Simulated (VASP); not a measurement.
SnGeH, 3 atoms in the cell. The cell holds a slab with vacuum, 3 atoms: a = 4.338 Å, b = 4.338 Å, c = 18.177 Å, α = 90.00°, β = 90.00°, γ = 120.00°. 

```yaml
Program: VASP 6.6.1
Task: single point
Functional: PBE
Dispersion: D3(BJ)
Potentials_or_basis: VASP PAW PBE potentials, release 64 (Ge_d, Sn_d, H)
Cutoff: 410 eV
k_mesh: 6 × 6 × 1
Occupations: gaussian, width 0.05 eV
Spin: collinear spin
Starting_moments: "[0.0, 0.0, 1.0] μB"
Dipole_correction: yes
Further_INCAR_settings: ALGO = Normal; EDIFF = 1e-06; NBANDS = 26; NELMDL = -8
```

Potentials or basis: VASP PAW PBE potentials, release 64 (Ge_d, Sn_d, H).

Launch:

```console
$ cat potpaw_PBE.64/Ge_d/POTCAR potpaw_PBE.64/Sn_d/POTCAR potpaw_PBE.64/H/POTCAR > POTCAR
$ mpirun -np 1 vasp_std > vasp.out
```

Hardware: 1 thread of AMD EPYC 9755 128-Core Processor (shared host).

Q: Estimate the wall time of this run.

A: Run time: 9.4 min on 1 thread of AMD EPYC 9755 128-Core Processor, with other jobs on the host, peak memory 0.45 GiB. Counts: scf iterations 28, k points 20.
